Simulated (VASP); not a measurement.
# C2SO2 in VASP: notebook

The runs below take C2SO2 through single point, with LDA.

Everything below comes from runs of VASP 6.6.1. Logs are shortened: lines on timing, memory, paths and dates and some standing lists are left out, and cuts for length are marked.

## Step 1: The cell of the first run

The cell holds a disordered packing, 15 atoms: a = 5.751 Å, b = 5.751 Å, c = 5.751 Å, α = 90.00°, β = 90.00°, γ = 90.00°.

## Step 2: Single point, LDA

File INCAR:

```
PREC     = Accurate       # precision mode
ENCUT    = 1000           # plane-wave cutoff, eV
EDIFF    = 1E-6           # SCF threshold, eV
ISMEAR   = -1             # smearing method
SIGMA    = 0.02           # smearing width, eV
LREAL    = Auto         
LASPH    = T              # aspherical terms in the spheres
NELM     = 120            # most SCF steps
ALGO     = Normal         # electronic algorithm
ISIF     = 2              # what is computed and relaxed
LWAVE    = F              # write WAVECAR
LCHARG   = F              # write CHGCAR
GGA      = CA             # functional
NBANDS   = 52             # bands
GGA_COMPAT= F
```

File KPOINTS:

```
Automatic mesh
0
Gamma
  1 1 1
```

File POSCAR:

```
C2SO2
1.0
    5.7506720000      0.0000000000      0.0000000000
    0.0000000000      5.7506720000      0.0000000000
    0.0000000000      0.0000000000      5.7506720000
O C S
6 6 3
Direct
    0.7470779067      0.6349344911      0.0045559893
   -0.1505910961      0.8826968396      0.6825984859
    0.0497159289      0.1983246480      0.6432117846
    0.6944579694      0.5103229675      0.6415076360
    0.6334216245      0.0989797366      0.8694983821
    0.1892300587      0.0385172376      0.3065206988
    0.6357865655      0.5041497759      0.0970843060
    0.0304660047      0.8050189613      0.6612792383
    0.1029444907      0.3135111862      0.8071230632
    0.8257121950      0.5051583537      0.5046192862
    0.5349635660      0.1422094670      0.7078824875
    0.0063644736      0.0585670683      0.2237999316
    0.5604388496      0.3050426107      0.2678991255
    0.2863839217      0.7414785611      0.6370907609
    0.2348421193      0.4440872302      0.9947533088
```

Potentials or basis: VASP PAW LDA potentials, release 64 (O_h, C_h, S).

Launch:

```
$ cat potpaw_LDA.64/O_h/POTCAR potpaw_LDA.64/C_h/POTCAR potpaw_LDA.64/S/POTCAR > POTCAR
$ mpirun -np 1 vasp_gam > vasp.out
```

OUTCAR:

```text
PREC = Accurate
   ENCUT = 1000
   EDIFF = 1E-6
   ISMEAR = -1
   LREAL = Auto
   LASPH = T
   NELM = 120
   ISIF = 2
   GGA = CA

 ion  position               nearest neighbor table
   1  0.747  0.635  0.005-   7 1.12
   2  0.849  0.883  0.683-   8 1.14
   3  0.050  0.198  0.643-   9 1.19
   4  0.694  0.510  0.642-  10 1.09
   5  0.633  0.099  0.869-  11 1.12
   6  0.189  0.039  0.307-  12 1.16
   7  0.636  0.504  0.097-   1 1.12  13 1.57
   8  0.030  0.805  0.661-   2 1.14  14 1.52
   9  0.103  0.314  0.807-   3 1.19  15 1.52
  10  0.826  0.505  0.505-   4 1.09
  11  0.535  0.142  0.708-   5 1.12
  12  0.006  0.059  0.224-   6 1.16
  13  0.560  0.305  0.268-   7 1.57  15 2.57
  14  0.286  0.741  0.637-   8 1.52  15 2.69
  15  0.235  0.444  0.995-   9 1.52  13 2.57  14 2.69

  LATTYP: Found a simple cubic cell.
 ALAT       =     5.7506720000

  Lattice vectors:

 A1 = (   5.7506720000,   0.0000000000,   0.0000000000)
 A2 = (   0.0000000000,   5.7506720000,   0.0000000000)
 A3 = (   0.0000000000,   0.0000000000,   5.7506720000)

Analysis of symmetry for initial positions (statically):
=====================================================================
 Subroutine PRICEL returns:
 Original cell was already a primitive cell.

 Routine SETGRP: Setting up the symmetry group for a
 simple cubic supercell.

 Subroutine GETGRP returns: Found  1 space group operations
 (whereof  1 operations were pure point group operations)
 out of a pool of 48 trial point group operations.

The static configuration has the point symmetry C_1 .

Analysis of symmetry for dynamics (positions and initial velocities):
=====================================================================
 Subroutine PRICEL returns:
 Original cell was already a primitive cell.

 Routine SETGRP: Setting up the symmetry group for a
 simple cubic supercell.

 Subroutine GETGRP returns: Found  1 space group operations
 (whereof  1 operations were pure point group operations)
 out of a pool of 48 trial point group operations.

The dynamic configuration has the point symmetry C_1 .

 Subroutine INISYM returns: Found  1 space group operations
 (whereof  1 operations are pure point group operations),
 and found     1 'primitive' translations

----------------------------------------------------------------------------------------

                                     Primitive cell

  volume of cell :     190.1760

  direct lattice vectors                    reciprocal lattice vectors
     5.750672000  0.000000000  0.000000000     0.173892721  0.000000000  0.000000000
     0.000000000  5.750672000  0.000000000     0.000000000  0.173892721  0.000000000
     0.000000000  0.000000000  5.750672000     0.000000000  0.000000000  0.173892721

  length of vectors
     5.750672000  5.750672000  5.750672000     0.173892721  0.173892721  0.173892721

  position of ions in fractional coordinates (direct lattice)
     0.747077907  0.634934491  0.004555989
     0.849408904  0.882696840  0.682598486
     0.049715929  0.198324648  0.643211785
     0.694457969  0.510322968  0.641507636
     0.633421625  0.098979737  0.869498382
     0.189230059  0.038517238  0.306520699
     0.635786565  0.504149776  0.097084306
     0.030466005  0.805018961  0.661279238
     0.102944491  0.313511186  0.807123063
     0.825712195  0.505158354  0.504619286
     0.534963566  0.142209467  0.707882488
     0.006364474  0.058567068  0.223799932
     0.560438850  0.305042611  0.267899126
     0.286383922  0.741478561  0.637090761
     0.234842119  0.444087230  0.994753309

  ion indices of the primitive-cell ions
   primitive index   ion index
                 1           1
                 2           2
                 3           3
                 4           4
                 5           5
                 6           6
                 7           7
                 8           8
                 9           9
                10          10
                11          11
                12          12
                13          13
                14          14
                15          15

----------------------------------------------------------------------------------------

 KPOINTS: Automatic mesh

Automatic generation of k-mesh.
 Grid dimensions read from file:
 generate k-points for:    1    1    1

 Generating k-lattice:

  Cartesian coordinates                     Fractional coordinates (reciprocal lattice)
     0.173892721  0.000000000  0.000000000     1.000000000  0.000000000  0.000000000
     0.000000000  0.173892721  0.000000000     0.000000000  1.000000000  0.000000000
     0.000000000  0.000000000  0.173892721     0.000000000  0.000000000  1.000000000

  Length of vectors
     0.173892721  0.173892721  0.173892721

  Shift w.r.t. Gamma in fractional coordinates (k-lattice)
     0.000000000  0.000000000  0.000000000

 Subroutine IBZKPT returns following result:
 ===========================================

 Found      1 irreducible k-points:

 Following reciprocal coordinates:
            Coordinates               Weight
  0.000000  0.000000  0.000000      1.000000
   k-points           NKPTS =      1   k-points in BZ     NKDIM =      1   number of bands    NBANDS=     52
   number of dos      NEDOS =    301   number of ions     NIONS =     15
   total plane-waves  NPLWV = 216000
   dimension x,y,z NGX =    60 NGY =   60 NGZ =   60
   dimension x,y,z NGXF=   120 NGYF=  120 NGZF=  120
   ions per type =               6   6   3
   NGX,Y,Z   is equivalent  to a cutoff of  17.35, 17.35, 17.35 a.u.
   NGXF,Y,Z  is equivalent  to a cutoff of  34.69, 34.69, 34.69 a.u.
 SYSTEM =  unknown system
   PREC   = accura    normal or accurate (medium, high low for compatibility)
   ISTART =      0    job   : 0-new  1-cont  2-samecut
   ICHARG =      2    charge: 1-file 2-atom 10-const
   ISPIN  =      1    spin polarized calculation?
   LNONCOLLINEAR =      F non collinear calculations
   LSORBIT =      F    spin-orbit coupling
   LASPH  =      T    aspherical Exc in radial PAW
   ENCUT  = 1000.0 eV  73.50 Ry    8.57 a.u.  14.83 14.83 14.83*2*pi/ulx,y,z
   NELM   =    120;   NELMIN=  2; NELMDL= -5     # of ELM steps
   EDIFF  = 0.1E-05   stopping-criterion for ELM
   LREAL  =      T    real-space projection
   EDIFFG = 0.1E-04   stopping-criterion for IOM
   NSW    =      0    number of steps for IOM
   IBRION =     -1    ionic relax: 0-MD 1-quasi-New 2-CG
   NFREE  =      0    steps in history (QN), initial steepest desc. (CG)
   ISIF   =      2    stress and relaxation
   ISYM   =      2    0-nonsym 1-usesym 2-fastsym
   POTIM  = 0.5000    time-step for ionic-motion
   TEBEG  =    0.0;   TEEND  =   0.0 temperature during run
   PSTRESS=    0.0 pullay stress
   NELECT =      78.0000    total number of electrons
   NUPDOWN=      -1.0000    fix difference up-down
   EMIN   =  10.00;   EMAX   =-10.00  energy-range for DOS
   EFERMI =   0.00;   METHOD = LEGACY
   ISMEAR =    -1;   SIGMA  =   0.02  broadening in eV -4-tet -1-fermi 0-gaus
   EFERMI_NEDOS =   21; number of points for ismear=-14 and -15
   IALGO  =     38    algorithm
   IMIX   =      4    mixing-type and parameters
     AMIX     =   0.40;   BMIX     =  1.00
     AMIX_MAG =   1.60;   BMIX_MAG =  1.00
  volume/ion in A,a.u.               =      12.68        85.56
  Fermi-wavevector in a.u.,A,eV,Ry     =   1.216338  2.298546 20.129537  1.479479
  Thomas-Fermi vector in A             =   2.351696
   LORBIT       =      0    0 simple, 1 ext, 2 COOP (PROOUT), +10 PAW based schemes
   GGA     = CA    functional components
   LHFCALC =     F    Hartree Fock is set to
   AEXX    =    0.0000 exact exchange contribution
   IVDW    =     0    specifies the selected vdW correction
   LEPSILON=     F    determine dielectric tensor
   LRPA    =     F    only Hartree local field effects (RPA)
 non-spin polarized calculation
  energy-cutoff  :     1000.00
  volume of cell :      190.18
 maximum number of plane-waves:      6807
 NGX is ok and might be reduce to    60
   NGX = 29   NGY = 29   NGZ = 29

 number of electron      78.0000003 magnetization

 Free energy of the ion-electron system (eV)
  ---------------------------------------------------
  ext. energy  EPLUGINS =         0.00000000
  ---------------------------------------------------
  free energy    TOTEN  =      -106.01907125 eV

  energy without entropy =     -106.01907125  energy(sigma->0) =     -106.01907125

 E-fermi :   3.3539     XC(G=0):  -9.9647

 val. band max:        2.8672299684   @ k =   0.0000   0.0000   0.0000
 cond. band min:       5.0154534315   @ k =   0.0000   0.0000   0.0000
 fundamental gap:      2.1482234631
 Fermi energy:         3.3538675978

 k-point     1 :       0.0000    0.0000    0.0000
  band No.  band energies     occupation
      1     -21.3805      2.00000
      2     -20.7555      2.00000
      3     -20.6792      2.00000
      4     -20.2300      2.00000
      5     -19.9506      2.00000
      6     -19.3587      2.00000
[... 43 lines left out ...]
     50       7.7172      0.00000
     51       8.3334      0.00000
 [bands above 51 left out]

------------------------ aborting loop because EDIFF is reached ----------------------------------------

  FORCE on cell =-STRESS in cart. coord.  units (eV):
  Direction    XX          YY          ZZ          XY          YZ          ZX
  --------------------------------------------------------------------------------------
  -------------------------------------------------------------------------------------
  Total       21.1709152     29.0615844     25.6834915      1.8236583     -2.5332842     -4.8034142
  in kB      178.3587510    244.8353242    216.3758827     15.3637866    -21.3421760    -40.4673555
  external PRESSURE =     213.1899860 kB  Pullay stress =       0.0000000 kB

 VOLUME and BASIS-vectors are now :
 -----------------------------------------------------------------------------
  energy-cutoff  :     1000.00
  volume of cell :      190.18
      direct lattice vectors                 reciprocal lattice vectors
     5.750672000  0.000000000  0.000000000     0.173892721  0.000000000  0.000000000
     0.000000000  5.750672000  0.000000000     0.000000000  0.173892721  0.000000000
     0.000000000  0.000000000  5.750672000     0.000000000  0.000000000  0.173892721

 POSITION                                       TOTAL-FORCE (eV/Angst)
 -----------------------------------------------------------------------------------
      4.29620      3.65130      0.02620         1.509245      3.744487     -1.474523
      4.88467      5.07610      3.92540        -0.599581     -0.665511     -0.832779
      0.28590      1.14050      3.69890         0.499411      2.528963      2.326768
      3.99360      2.93470      3.68910        -4.890522      0.052930      5.320546
      3.64260      0.56920      5.00020        -0.263413      0.469810      1.701506
      1.08820      0.22150      1.76270        -2.996233     -0.050570     -2.736793
      3.65620      2.89920      0.55830        -0.692199     -3.541383      2.891424
      0.17520      4.62940      3.80280         1.643777     -0.157522     -0.123380
      0.59200      1.80290      4.64150        -0.332480     -1.864112     -2.804809
      4.74840      2.90500      2.90190         4.569741      0.223118     -5.155785
      3.07640      0.81780      4.07080        -1.417705      0.147421     -0.951291
      0.03660      0.33680      1.28700         2.877427     -0.813158      0.951704
      3.22290      1.75420      1.54060         0.035234     -0.190549     -0.235272
      1.64690      4.26400      3.66370         1.361645     -0.199104     -0.869725
      1.35050      2.55380      5.72050        -1.304346      0.315179      1.992409
 -----------------------------------------------------------------------------------
    total drift:                                0.026074     -0.005999      0.018206

  FREE ENERGIE OF THE ION-ELECTRON SYSTEM (eV)
  ---------------------------------------------------
  free  energy   TOTEN  =      -106.0190712464 eV

  energy  without entropy=     -106.0190712464  energy(sigma->0) =     -106.01907125
```

Run time: 38 s. Hardware: 1 thread of Intel Xeon Platinum 8259CL at 2.50GHz (Skylake/Cascade Lake), shared host; peak memory 0.36 GiB.

What came out:

```
Free energy   : -106.0191 eV
Pressure      : 21.3 GPa
Largest force : 7.227 eV/Å
```

Forces on the atoms (eV/Å):
```
O    1.509  3.744 -1.475
O   -0.600 -0.666 -0.833
O    0.499  2.529  2.327
O   -4.891  0.053  5.321
O   -0.263  0.470  1.702
O   -2.996 -0.051 -2.737
C   -0.692 -3.541  2.891
C    1.644 -0.158 -0.123
C   -0.332 -1.864 -2.805
C    4.570  0.223 -5.156
C   -1.418  0.147 -0.951
C    2.877 -0.813  0.952
S    0.035 -0.191 -0.235
S    1.362 -0.199 -0.870
S   -1.304  0.315  1.992
```

Stress tensor (GPa, compression positive):
```
17.84  1.54 -4.05
 1.54 24.48 -2.13
-4.05 -2.13 21.64
```

Caveat: the k points lie up to 1.09 Å⁻¹ apart, too coarse for converged energies, forces and pressures; the atoms stand as in a frame of molecular dynamics.

[end of part 1 of 2]
